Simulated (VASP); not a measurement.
# GaCuSe2 (I-42d) in VASP: single point with HSE06

Aim: the single point of GaCuSe2 with HSE06.

All numbers are computed with VASP 6.6.1; they aren't measurements. Logs are shortened: lines on timing, memory, paths and dates and some standing lists are left out, and cuts for length are marked.

## Step 1: The cell of the first run

The structure is tetragonal, space group I-42d (No. 122). Conventional cell: a = 5.570 Å, b = 5.570 Å, c = 11.074 Å, α = 90.00°, β = 90.00°, γ = 90.00°. Ga (site symmetry -4) has 4 Se at 2.43 Å within 3.2 Å. Within 3.1 Å of Cu (site symmetry -4) lie 4 Se at 2.38 Å. Se (site symmetry 2) has 2 Cu at 2.38 Å and 2 Ga at 2.43 Å within 3.1 Å.

## Step 2: Single point, HSE06

POSCAR reads:

```
GaCuSe2
1.0
   -2.7848711828      2.7848711828      5.5371861983
    2.7848711828     -2.7848711828      5.5371861983
    2.7848711828      2.7848711828     -5.5371861983
Ga Cu Se
2 2 4
Direct
    0.5000000000      0.5000000000      0.0000000000
    0.2500000000      0.7500000000      0.5000000000
    0.0000000000      0.0000000000      0.0000000000
    0.7500000000      0.2500000000      0.5000000000
    0.3750000000      0.3667950911      0.4917950911
    0.6332049089      0.1250000000      1.0082049089
    0.8750000000      0.8832049089      0.5082049089
    0.1167950911      0.6250000000     -0.0082049089
```

INCAR.step1 reads:

```
ALGO = Normal
EDIFF = 1E-5
ENCUT = 520
GGA = PE
ISIF = 2
ISMEAR = 0
KPAR = 8
LASPH = True
LREAL = False
LWAVE = True
NBANDS = 46
NELM = 100
PREC = Accurate
SIGMA = 0.01
```

INCAR.step2 reads:

```
ALGO = Normal
EDIFF = 1E-6
ENCUT = 520
GGA = PE
HFSCREEN = 0.2079
ISIF = 2
ISMEAR = 0
ISTART = 1
KPAR = 8
LASPH = True
LCHARG = True
LHFCALC = True
LREAL = False
LVHAR = True
LWAVE = False
NBANDS = 46
NELM = 100
PREC = Accurate
PRECFOCK = Fast
SIGMA = 0.01
```

KPOINTS reads:

```
k-points
0
Gamma
  4 4 4
```

Potentials or basis: VASP PAW PBE potentials, release 64 (Ga_d, Cu, Se).

Started as:

```sh
$ cat potpaw_PBE.64/Ga_d/POTCAR potpaw_PBE.64/Cu/POTCAR potpaw_PBE.64/Se/POTCAR > POTCAR
$ cp INCAR.step1 INCAR
$ mpirun -np 8 vasp_std > vasp.out
$ cp INCAR.step2 INCAR
$ mpirun -np 8 vasp_std > vasp.out
```

OUTCAR:

```text
EDIFF = 1E-6
   ENCUT = 520
   GGA = PE
   HFSCREEN = 0.2079
   ISIF = 2
   ISMEAR = 0
   ISTART = 1
   LASPH = True
   LHFCALC = True
   LREAL = False
   NELM = 100
   PREC = Accurate
   PRECFOCK = Fast

 ion  position               nearest neighbor table
   1  0.500  0.500  0.000-   7 2.43   6 2.43   5 2.43   8 2.43
   2  0.250  0.750  0.500-   6 2.43   7 2.43   8 2.43   5 2.43
   3  0.000  0.000  0.000-   5 2.38   6 2.38   7 2.38   8 2.38
   4  0.750  0.250  0.500-   5 2.38   6 2.38   7 2.38   8 2.38
   5  0.375  0.367  0.492-   3 2.38   4 2.38   1 2.43   2 2.43
   6  0.633  0.125  0.008-   3 2.38   4 2.38   1 2.43   2 2.43
   7  0.875  0.883  0.508-   3 2.38   4 2.38   2 2.43   1 2.43
   8  0.117  0.625  0.992-   3 2.38   4 2.38   2 2.43   1 2.43

  LATTYP: Found a body centered tetragonal cell.
 ALAT       =     5.5697423656
 C/A-ratio  =     1.9883096326

  Lattice vectors:

 A1 = (  -2.7848711828,   2.7848711828,   5.5371861983)
 A2 = (   2.7848711828,  -2.7848711828,   5.5371861983)
 A3 = (   2.7848711828,   2.7848711828,  -5.5371861983)

Analysis of symmetry for initial positions (statically):
=====================================================================
 Subroutine PRICEL returns:
 Original cell was already a primitive cell.

 Routine SETGRP: Setting up the symmetry group for a
 body centered tetragonal supercell.

 Subroutine GETGRP returns: Found  8 space group operations
 (whereof  4 operations were pure point group operations)
 out of a pool of 16 trial point group operations.

The static configuration has the point symmetry S_4 .
 The point group associated with its full space group is D_2d.

Analysis of symmetry for dynamics (positions and initial velocities):
=====================================================================
 Subroutine PRICEL returns:
 Original cell was already a primitive cell.

 Routine SETGRP: Setting up the symmetry group for a
 body centered tetragonal supercell.

 Subroutine GETGRP returns: Found  8 space group operations
 (whereof  4 operations were pure point group operations)
 out of a pool of 16 trial point group operations.

The dynamic configuration has the point symmetry S_4 .
 The point group associated with its full space group is D_2d.

 Subroutine INISYM returns: Found  8 space group operations
 (whereof  4 operations are pure point group operations),
 and found     1 'primitive' translations

----------------------------------------------------------------------------------------

                                     Primitive cell

  volume of cell :     171.7748

  direct lattice vectors                    reciprocal lattice vectors
    -2.784871183  2.784871183  5.537186198     0.000000000  0.179541518  0.090298571
     2.784871183 -2.784871183  5.537186198     0.179541518  0.000000000  0.090298571
     2.784871183  2.784871183 -5.537186198     0.179541518  0.179541518  0.000000000

  length of vectors
     6.794957395  6.794957395  6.794957395     0.200970119  0.200970119  0.253910050

  position of ions in fractional coordinates (direct lattice)
     0.500000000  0.500000000  0.000000000
     0.250000000  0.750000000  0.500000000
     0.000000000  0.000000000  0.000000000
     0.750000000  0.250000000  0.500000000
     0.375000000  0.366795091  0.491795091
     0.633204909  0.125000000  0.008204909
     0.875000000  0.883204909  0.508204909
     0.116795091  0.625000000  0.991795091

  ion indices of the primitive-cell ions
   primitive index   ion index
                 1           1
                 2           2
                 3           3
                 4           4
                 5           5
                 6           6
                 7           7
                 8           8

----------------------------------------------------------------------------------------

 KPOINTS: k-points

Automatic generation of k-mesh.
 Grid dimensions read from file:
 generate k-points for:    4    4    4

 Generating k-lattice:

  Cartesian coordinates                     Fractional coordinates (reciprocal lattice)
     0.000000000  0.044885380  0.022574643     0.250000000  0.000000000 -0.000000000
     0.044885380  0.000000000  0.022574643     0.000000000  0.250000000 -0.000000000
     0.044885380  0.044885380  0.000000000     0.000000000  0.000000000  0.250000000

  Length of vectors
     0.050242530  0.050242530  0.063477512

  Shift w.r.t. Gamma in fractional coordinates (k-lattice)
     0.000000000  0.000000000  0.000000000

 Subroutine IBZKPT returns following result:
 ===========================================

 Found     13 irreducible k-points:

 Following reciprocal coordinates:
            Coordinates               Weight
  0.000000  0.000000  0.000000      1.000000
  0.250000  0.000000 -0.000000      8.000000
  0.500000  0.000000 -0.000000      4.000000
  0.250000  0.250000 -0.000000      8.000000
  0.500000  0.250000 -0.000000     16.000000
 -0.250000  0.250000  0.000000      4.000000
  0.500000  0.500000 -0.000000      2.000000
  0.250000  0.250000  0.250000      2.000000
 -0.250000  0.250000  0.250000      4.000000
  0.500000  0.500000  0.250000      4.000000
 -0.250000  0.500000  0.250000      8.000000
 -0.250000 -0.250000  0.250000      2.000000
  0.500000  0.500000  0.500000      1.000000
   k-points           NKPTS =     13   k-points in BZ     NKDIM =     64   number of bands    NBANDS=     46
   number of dos      NEDOS =    301   number of ions     NIONS =      8
   total plane-waves  NPLWV = 157464
   dimension x,y,z NGX =    54 NGY =   54 NGZ =   54
   dimension x,y,z NGXF=   108 NGYF=  108 NGZF=  108
   ions per type =               2   2   4
   NGX,Y,Z   is equivalent  to a cutoff of  13.21, 13.21, 13.21 a.u.
   NGXF,Y,Z  is equivalent  to a cutoff of  26.42, 26.42, 26.42 a.u.
 SYSTEM =  unknown system
   PREC   = accura    normal or accurate (medium, high low for compatibility)
   ISTART =      1    job   : 0-new  1-cont  2-samecut
   ICHARG =      0    charge: 1-file 2-atom 10-const
   ISPIN  =      1    spin polarized calculation?
   LNONCOLLINEAR =      F non collinear calculations
   LSORBIT =      F    spin-orbit coupling
   LASPH  =      T    aspherical Exc in radial PAW
   ENCUT  =  520.0 eV  38.22 Ry    6.18 a.u.  12.63 12.63 12.63*2*pi/ulx,y,z
   NELM   =    100;   NELMIN=  2; NELMDL=  0     # of ELM steps
   EDIFF  = 0.1E-05   stopping-criterion for ELM
   LREAL  =      F    real-space projection
   EDIFFG = 0.1E-04   stopping-criterion for IOM
   NSW    =      0    number of steps for IOM
   IBRION =     -1    ionic relax: 0-MD 1-quasi-New 2-CG
   NFREE  =      0    steps in history (QN), initial steepest desc. (CG)
   ISIF   =      2    stress and relaxation
   ISYM   =      3    0-nonsym 1-usesym 2-fastsym
   POTIM  = 0.5000    time-step for ionic-motion
   TEBEG  =    0.0;   TEEND  =   0.0 temperature during run
   PSTRESS=    0.0 pullay stress
   NELECT =      72.0000    total number of electrons
   NUPDOWN=      -1.0000    fix difference up-down
   EMIN   =  10.00;   EMAX   =-10.00  energy-range for DOS
   EFERMI =   0.00;   METHOD = LEGACY
   ISMEAR =     0;   SIGMA  =   0.01  broadening in eV -4-tet -1-fermi 0-gaus
   EFERMI_NEDOS =   21; number of points for ismear=-14 and -15
   IALGO  =     38    algorithm
   IMIX   =      1    mixing-type and parameters
     AMIX     =   0.40;   BMIX     =  1.00
     AMIX_MAG =   1.60;   BMIX_MAG =  1.00
  volume/ion in A,a.u.               =      21.47       144.90
  Fermi-wavevector in a.u.,A,eV,Ry     =   1.225178  2.315251 20.423179  1.501061
  Thomas-Fermi vector in A             =   2.360226
   LORBIT       =      0    0 simple, 1 ext, 2 COOP (PROOUT), +10 PAW based schemes
   GGA     = PE    functional components
   LHFCALC =     T    Hartree Fock is set to
   PRECFOCK=fast      Normal, Fast or Accurate (Low or Medium for compatibility)
   ENCUT4O =  -1.0   cutoff for four orbital integrals eV
   NKREDX  =     1    reduce k-point grid by
   NKREDY  =     1    reduce k-point grid by
   NKREDZ  =     1    reduce k-point grid by
   AEXX    =    0.2500 exact exchange contribution
   HFSCREEN=    0.2079 screening length (either q_TF or 0.3 A-1)
   HFSCREENC=   0.2079 screening length for correlation (either q_TF or 0.3 A-1)
   ENCUTFOCK=  -1.0 apply spherical cutoff to Coloumb kernel
   IVDW    =     0    specifies the selected vdW correction
   LEPSILON=     F    determine dielectric tensor
   LRPA    =     F    only Hartree local field effects (RPA)
 non-spin polarized calculation
 Gauss-broadening in eV      SIGMA  =   0.01
  energy-cutoff  :      520.00
  volume of cell :      171.77
 maximum number of plane-waves:      4664
 NGX is ok and might be reduce to    54

 number of electron      72.0000014 magnetization

 Free energy of the ion-electron system (eV)
  ---------------------------------------------------
  ext. energy  EPLUGINS =         0.00000000
  ---------------------------------------------------
  free energy    TOTEN  =       -36.71681692 eV

  energy without entropy =      -36.71681692  energy(sigma->0) =      -36.71681692

 E-fermi :   3.5529     XC(G=0):  -8.0326

 val. band max:        3.4548570286   @ k =   0.0000   0.0000   0.0000
 cond. band min:       4.7987517059   @ k =   0.0000   0.0000   0.0000
 fundamental gap:      1.3438946774
 Fermi energy:         3.5529271853

 k-point     1 :       0.0000    0.0000    0.0000
  band No.  band energies     occupation
      1     -14.4936      2.00000
      2     -14.4907      2.00000
      3     -14.4907      2.00000
      4     -14.4017      2.00000
      5     -14.3874      2.00000
      6     -14.3874      2.00000
[... 38 lines left out ...]
     45       9.7243      0.00000
     46      10.0545      0.00000

 k-point     2 :       0.2500    0.0000   -0.0000
  band No.  band energies     occupation
      1     -14.4963      2.00000
      2     -14.4926      2.00000
      3     -14.4837      2.00000
      4     -14.4074      2.00000
      5     -14.3953      2.00000
      6     -14.3854      2.00000
[... 531 lines left out ...]
 k-point    13 :       0.5000    0.5000    0.5000
  band No.  band energies     occupation
      1     -14.4956      2.00000
      2     -14.4956      2.00000
      3     -14.4538      2.00000
      4     -14.4538      2.00000
      5     -14.3801      2.00000
      6     -14.3801      2.00000
[... 38 lines left out ...]
     45      11.4669      0.00000
     46      11.4669      0.00000

------------------------ aborting loop because EDIFF is reached ----------------------------------------

  FORCE on cell =-STRESS in cart. coord.  units (eV):
  Direction    XX          YY          ZZ          XY          YZ          ZX
  --------------------------------------------------------------------------------------
  -------------------------------------------------------------------------------------
  Total        1.9950129      1.9950129      1.9672354      0.0000000      0.0000000      0.0000000
  in kB       18.6078823     18.6078823     18.3487960      0.0000000      0.0000000      0.0000000
  external PRESSURE =      18.5215202 kB  Pullay stress =       0.0000000 kB

 VOLUME and BASIS-vectors are now :
 -----------------------------------------------------------------------------
  energy-cutoff  :      520.00
  volume of cell :      171.77
      direct lattice vectors                 reciprocal lattice vectors
    -2.784871183  2.784871183  5.537186198     0.000000000  0.179541518  0.090298571
     2.784871183 -2.784871183  5.537186198     0.179541518  0.000000000  0.090298571
     2.784871183  2.784871183 -5.537186198     0.179541518  0.179541518  0.000000000

 POSITION                                       TOTAL-FORCE (eV/Angst)
 -----------------------------------------------------------------------------------
      0.00000      0.00000      5.53719        -0.000000      0.000000      0.000000
      2.78487      0.00000      2.76859        -0.000000      0.000000     -0.000000
      0.00000      0.00000      0.00000        -0.000000      0.000000      0.000000
      0.00000      2.78487      2.76859        -0.000000      0.000000     -0.000000
      1.34674      1.39244      1.38430         0.478371      0.000000      0.000000
     -1.39244      1.43813      4.15289        -0.000000     -0.478371      0.000000
      1.43813      1.39244      6.92148        -0.478371      0.000000      0.000000
      4.17731      1.34674     -1.38430        -0.000000      0.478371      0.000000
 -----------------------------------------------------------------------------------
    total drift:                                0.000008      0.000007      0.000004

  FREE ENERGIE OF THE ION-ELECTRON SYSTEM (eV)
  ---------------------------------------------------
  free  energy   TOTEN  =       -36.7168169232 eV

  energy  without entropy=      -36.7168169232  energy(sigma->0) =      -36.71681692
```

Run time: 41 min. Hardware: 8 MPI ranks of Intel Xeon Platinum 8488C (Sapphire Rapids), shared host; peak memory 0.64 GiB.

What came out:

```
Free energy            : -36.7168 eV
Pressure               : 1.9 GPa
Largest force          : 0.478 eV/Å
Band gap on the k mesh : 1.34 eV
```

Forces on the atoms (eV/Å):
```
Ga   0.000  0.000  0.000
Ga   0.000  0.000  0.000
Cu   0.000  0.000  0.000
Cu   0.000  0.000  0.000
Se   0.478  0.000  0.000
Se   0.000 -0.478  0.000
Se  -0.478  0.000  0.000
Se   0.000  0.478  0.000
```

Levels at points of the mesh, in eV from the valence-band top:
| k point | band 34 | band 35 | band 36 | band 37 | band 38 | band 39 |
| --- | --- | --- | --- | --- | --- | --- |
| (0.00, 0.00, 0.00) | -0.07 | -0.07 | 0.00 | 1.34 | 2.82 | 3.19 |
| (0.50, 0.00, 0.00) | -1.52 | -1.47 | -0.71 | 3.28 | 3.65 | 4.23 |
| (0.50, 0.50, 0.00) | -1.02 | -0.62 | -0.62 | 2.16 | 2.16 | 4.60 |
| (0.50, 0.50, 0.50) | -1.48 | -1.17 | -1.17 | 2.73 | 2.73 | 2.81 |

Caveat: the PAW data sets were made with another functional, which shifts forces and pressure a little.
